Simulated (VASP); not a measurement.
# Ti (Im-3m) in VASP: single point with PBEsol

Aim: the single point of Ti with PBEsol.

Everything below comes from runs of VASP 6.6.1. Logs are shortened: lines on timing, memory, paths and dates and some standing lists are left out, and cuts for length are marked.

**1. The cell of the first run**

Symmetry: Im-3m, No. 229, cubic system. Conventional cell: a = 3.282 Å, b = 3.282 Å, c = 3.282 Å, α = 90.00°, β = 90.00°, γ = 90.00°. Ti (site symmetry m-3m) has 14 Ti at 2.84 to 3.28 Å within 3.7 Å.

This isn't the form of Ti at room conditions, which is hcp.

**2. Single point, PBEsol**

Contents of INCAR:

```
PREC = Accurate
ENCUT = 520
EDIFF = 1E-7
ISMEAR = 0
SIGMA = 0.15
LREAL = F
LASPH = T
NELM = 80
ALGO = Fast
ISIF = 2
LWAVE = F
LCHARG = F
GGA = PS
NBANDS = 45
```

Contents of KPOINTS:

```
regular mesh
0
Gamma
  14 14 5
```

Contents of POSCAR:

```
Ti
1.0
   -3.2820000000      0.0000000000      0.0000000000
    0.0000000000     -3.2820000000      0.0000000000
    0.0000000000      0.0000000000      9.8460000000
Ti
6
Direct
    0.5000000000      0.5000000000      0.1666666667
    0.0000000000      0.0000000000      0.0000000000
    0.5000000000      0.5000000000      0.5000000000
    0.0000000000      0.0000000000      0.3333333333
    0.5000000000      0.5000000000      0.8333333333
    0.0000000000      0.0000000000      0.6666666667
```

Potentials or basis: VASP PAW PBE potentials, release 64 (Ti_sv).

Launch:

```bash
$ cat potpaw_PBE.64/Ti_sv/POTCAR > POTCAR
$ mpirun -np 1 vasp_std > vasp.out
```

OUTCAR:

```text
PREC = Accurate
   ENCUT = 520
   EDIFF = 1E-7
   ISMEAR = 0
   LREAL = F
   LASPH = T
   NELM = 80
   ISIF = 2
   GGA = PS

 ion  position               nearest neighbor table
   1  0.500  0.500  0.167-   4 2.84   4 2.84   4 2.84   4 2.84   2 2.84   2 2.84   2 2.84   2 2.84

   2  0.000  0.000  0.000-   1 2.84   5 2.84   1 2.84   5 2.84   1 2.84   5 2.84   1 2.84   5 2.84

   3  0.500  0.500  0.500-   4 2.84   6 2.84   4 2.84   6 2.84   4 2.84   6 2.84   4 2.84   6 2.84

   4  0.000  0.000  0.333-   1 2.84   1 2.84   1 2.84   1 2.84   3 2.84   3 2.84   3 2.84   3 2.84

   5  0.500  0.500  0.833-   6 2.84   6 2.84   6 2.84   6 2.84   2 2.84   2 2.84   2 2.84   2 2.84

   6  0.000  0.000  0.667-   5 2.84   5 2.84   5 2.84   5 2.84   3 2.84   3 2.84   3 2.84   3 2.84

  LATTYP: Found a simple tetragonal cell.
 ALAT       =     3.2820000000
 C/A-ratio  =     3.0000000000

  Lattice vectors:

 A1 = (  -3.2820000000,   0.0000000000,   0.0000000000)
 A2 = (   0.0000000000,  -3.2820000000,   0.0000000000)
 A3 = (   0.0000000000,   0.0000000000,   9.8460000000)

Analysis of symmetry for initial positions (statically):
=====================================================================
 Subroutine PRICEL returns following result:

  LATTYP: Found a body centered cubic cell.
 ALAT       =     3.2819999996

  Lattice vectors:

 A1 = (  -1.6410000000,  -1.6410000000,  -1.6409999993)
 A2 = (   1.6410000000,  -1.6410000000,   1.6409999993)
 A3 = (  -1.6410000000,   1.6410000000,   1.6410000003)

   6 primitive cells build up your supercell.

 Routine SETGRP: Setting up the symmetry group for a
 simple tetragonal supercell.

 Subroutine GETGRP returns: Found 16 space group operations
 (whereof 16 operations were pure point group operations)
 out of a pool of 16 trial point group operations.

The static configuration has the point symmetry D_4h.

Analysis of symmetry for dynamics (positions and initial velocities):
=====================================================================
 Subroutine PRICEL returns following result:

  LATTYP: Found a body centered cubic cell.
 ALAT       =     3.2819999996

  Lattice vectors:

 A1 = (  -1.6410000000,  -1.6410000000,  -1.6409999993)
 A2 = (   1.6410000000,  -1.6410000000,   1.6409999993)
 A3 = (  -1.6410000000,   1.6410000000,   1.6410000003)

   6 primitive cells build up your supercell.

 Routine SETGRP: Setting up the symmetry group for a
 simple tetragonal supercell.

 Subroutine GETGRP returns: Found 16 space group operations
 (whereof 16 operations were pure point group operations)
 out of a pool of 16 trial point group operations.

The dynamic configuration has the point symmetry D_4h.

 Subroutine INISYM returns: Found 16 space group operations
 (whereof 16 operations are pure point group operations),
 and found     6 'primitive' translations

----------------------------------------------------------------------------------------

                                     Primitive cell

  volume of cell :      17.6761

  direct lattice vectors                    reciprocal lattice vectors
    -1.641000000 -1.641000000 -1.640999999    -0.304692261 -0.304692261  0.000000000
     1.641000000 -1.641000000  1.640999999     0.000000000 -0.304692261  0.304692261
    -1.641000000  1.641000000  1.641000000    -0.304692261  0.000000000  0.304692261

  length of vectors
     2.842295375  2.842295375  2.842295375     0.430899928  0.430899928  0.430899928

  position of ions in fractional coordinates (direct lattice)
     1.000000000  0.000000000  0.000000000

  ion indices of the primitive-cell ions
   primitive index   ion index
                 1           1

----------------------------------------------------------------------------------------

 KPOINTS: regular mesh

Automatic generation of k-mesh.
 Grid dimensions read from file:
 generate k-points for:   14   14    5

 Generating k-lattice:

  Cartesian coordinates                     Fractional coordinates (reciprocal lattice)
    -0.021763733  0.000000000  0.000000000     0.071428571  0.000000000  0.000000000
     0.000000000 -0.021763733  0.000000000     0.000000000  0.071428571  0.000000000
     0.000000000  0.000000000  0.020312817     0.000000000  0.000000000  0.200000000

  Length of vectors
     0.021763733  0.021763733  0.020312817

  Shift w.r.t. Gamma in fractional coordinates (k-lattice)
     0.000000000  0.000000000  0.000000000

 Subroutine IBZKPT returns following result:
 ===========================================

 Found    108 irreducible k-points:

 Following reciprocal coordinates:
            Coordinates               Weight
  0.000000  0.000000  0.000000      1.000000
  0.071429  0.000000  0.000000      4.000000
  0.142857  0.000000  0.000000      4.000000
  0.214286  0.000000  0.000000      4.000000
  0.285714  0.000000  0.000000      4.000000
  0.357143  0.000000  0.000000      4.000000
[... 16 lines left out ...]
  0.285714  0.214286  0.000000      8.000000
  0.357143  0.214286  0.000000      8.000000
 [... further k-points ...]
   k-points           NKPTS =    108   k-points in BZ     NKDIM =    108   number of bands    NBANDS=     45
   number of dos      NEDOS =    301   number of ions     NIONS =      6
   total plane-waves  NPLWV =  46080
   dimension x,y,z NGX =    24 NGY =   24 NGZ =   80
   dimension x,y,z NGXF=    48 NGYF=   48 NGZF=  160
   ions per type =               6
   NGX,Y,Z   is equivalent  to a cutoff of  12.16, 12.16, 13.51 a.u.
   NGXF,Y,Z  is equivalent  to a cutoff of  24.31, 24.31, 27.02 a.u.
 SYSTEM =  unknown system
   PREC   = accura    normal or accurate (medium, high low for compatibility)
   ISTART =      0    job   : 0-new  1-cont  2-samecut
   ICHARG =      2    charge: 1-file 2-atom 10-const
   ISPIN  =      1    spin polarized calculation?
   LNONCOLLINEAR =      F non collinear calculations
   LSORBIT =      F    spin-orbit coupling
   LASPH  =      T    aspherical Exc in radial PAW
   ENCUT  =  520.0 eV  38.22 Ry    6.18 a.u.   6.10  6.10 18.31*2*pi/ulx,y,z
   NELM   =     80;   NELMIN=  2; NELMDL= -5     # of ELM steps
   EDIFF  = 0.1E-06   stopping-criterion for ELM
   LREAL  =      F    real-space projection
   EDIFFG = 0.1E-05   stopping-criterion for IOM
   NSW    =      0    number of steps for IOM
   IBRION =     -1    ionic relax: 0-MD 1-quasi-New 2-CG
   NFREE  =      0    steps in history (QN), initial steepest desc. (CG)
   ISIF   =      2    stress and relaxation
   ISYM   =      2    0-nonsym 1-usesym 2-fastsym
   POTIM  = 0.5000    time-step for ionic-motion
   TEBEG  =    0.0;   TEEND  =   0.0 temperature during run
   PSTRESS=    0.0 pullay stress
   NELECT =      72.0000    total number of electrons
   NUPDOWN=      -1.0000    fix difference up-down
   EMIN   =  10.00;   EMAX   =-10.00  energy-range for DOS
   EFERMI =   0.00;   METHOD = LEGACY
   ISMEAR =     0;   SIGMA  =   0.15  broadening in eV -4-tet -1-fermi 0-gaus
   EFERMI_NEDOS =   21; number of points for ismear=-14 and -15
   IALGO  =     68    algorithm
   IMIX   =      4    mixing-type and parameters
     AMIX     =   0.40;   BMIX     =  1.00
     AMIX_MAG =   1.60;   BMIX_MAG =  1.00
  volume/ion in A,a.u.               =      17.68       119.28
  Fermi-wavevector in a.u.,A,eV,Ry     =   1.438821  2.718977 28.166848  2.070205
  Thomas-Fermi vector in A             =   2.557745
   LORBIT       =      0    0 simple, 1 ext, 2 COOP (PROOUT), +10 PAW based schemes
   GGA     = PS    functional components
   LHFCALC =     F    Hartree Fock is set to
   AEXX    =    0.0000 exact exchange contribution
   IVDW    =     0    specifies the selected vdW correction
   LEPSILON=     F    determine dielectric tensor
   LRPA    =     F    only Hartree local field effects (RPA)
 non-spin polarized calculation
 RMM-DIIS sequential band-by-band and
 Gauss-broadening in eV      SIGMA  =   0.15
  energy-cutoff  :      520.00
  volume of cell :      106.06
 maximum number of plane-waves:      2890
   NGX = 13   NGY = 13   NGZ = 37

 number of electron      72.0000041 magnetization

 Free energy of the ion-electron system (eV)
  ---------------------------------------------------
  ext. energy  EPLUGINS =         0.00000000
  ---------------------------------------------------
  free energy    TOTEN  =       -49.33210443 eV

  energy without entropy =      -49.17213541  energy(sigma->0) =      -49.25211992

 E-fermi :   7.7762     XC(G=0): -11.5483

 val. band max:        7.7756307305   @ k =   0.2857   0.2143   0.4000
 cond. band min:       7.7764244560   @ k =   0.5000   0.0000   0.2000
 fundamental gap:      0.0007937255
 Fermi energy:         7.7761844384

 k-point     1 :       0.0000    0.0000    0.0000
  band No.  band energies     occupation
      1     -48.5553      2.00000
      2     -48.4956      2.00000
      3     -48.4956      2.00000
      4     -48.3892      2.00000
      5     -48.3892      2.00000
      6     -48.3428      2.00000
[... 37 lines left out ...]
     44       9.4122      0.00000
     45       9.7948      0.00000

 k-point     2 :       0.0714    0.0000    0.0000
  band No.  band energies     occupation
      1     -48.5522      2.00000
      2     -48.4938      2.00000
      3     -48.4938      2.00000
      4     -48.3901      2.00000
      5     -48.3901      2.00000
      6     -48.3450      2.00000
[... 37 lines left out ...]
     44       9.5953      0.00000
     45       9.6720      0.00000

 k-point     3 :       0.1429    0.0000    0.0000
  band No.  band energies     occupation
      1     -48.5431      2.00000
      2     -48.4886      2.00000
      3     -48.4886      2.00000
      4     -48.3927      2.00000
      5     -48.3927      2.00000
      6     -48.3516      2.00000
[... 997 lines left out ...]
     44      10.0891      0.00000
     45      10.3345      0.00000

 k-point    24 :       0.3571    0.2143    0.0000
  band No.  band energies     occupation
      1     -48.4743      2.00000
      2     -48.4491      2.00000
      3     -48.4491      2.00000
      4     -48.4129      2.00000
      5     -48.4129      2.00000
      6     -48.4020      2.00000
[... 37 lines left out ...]
     44       9.9444      0.00000
     45      10.3839      0.00000

 [... further k-points ...]

------------------------ aborting loop because EDIFF is reached ----------------------------------------

  FORCE on cell =-STRESS in cart. coord.  units (eV):
  Direction    XX          YY          ZZ          XY          YZ          ZX
  --------------------------------------------------------------------------------------
  -------------------------------------------------------------------------------------
  Total       -4.5279860     -4.5279860     -4.5427487      0.0000000      0.0000000      0.0000000
  in kB      -68.4035550    -68.4035550    -68.6265730      0.0000000      0.0000000      0.0000000
  external PRESSURE =     -68.4778943 kB  Pullay stress =       0.0000000 kB

 VOLUME and BASIS-vectors are now :
 -----------------------------------------------------------------------------
  energy-cutoff  :      520.00
  volume of cell :      106.06
      direct lattice vectors                 reciprocal lattice vectors
    -3.282000000  0.000000000  0.000000000    -0.304692261  0.000000000  0.000000000
     0.000000000 -3.282000000  0.000000000     0.000000000 -0.304692261  0.000000000
     0.000000000  0.000000000  9.846000000     0.000000000  0.000000000  0.101564087

 POSITION                                       TOTAL-FORCE (eV/Angst)
 -----------------------------------------------------------------------------------
     -1.64100     -1.64100      1.64100         0.000000     -0.000000      0.000000
      0.00000      0.00000      0.00000        -0.000000      0.000000      0.000000
     -1.64100     -1.64100      4.92300        -0.000000     -0.000000      0.000000
      0.00000      0.00000      3.28200         0.000000      0.000000     -0.000000
     -1.64100     -1.64100      8.20500        -0.000000      0.000000     -0.000000
      0.00000      0.00000      6.56400        -0.000000     -0.000000      0.000000
 -----------------------------------------------------------------------------------
    total drift:                               -0.000000      0.000000      0.000000

  FREE ENERGIE OF THE ION-ELECTRON SYSTEM (eV)
  ---------------------------------------------------
  free  energy   TOTEN  =       -49.3321044299 eV

  energy  without entropy=      -49.1721354121  energy(sigma->0) =      -49.25211992
```

Wall time 34 min (1 thread of Intel Xeon Platinum 8559C (Emerald Rapids), shared host); peak memory 0.45 GiB.

Results:

* Free energy: -49.3321 eV
* Pressure: -6.8 GPa
* Band gap on the k mesh: zero (bands 36 and 37 overlap by 1.41 eV)

Caveat: the cell stands under tension; the PAW data sets were made with another functional, which shifts forces and pressure a little.
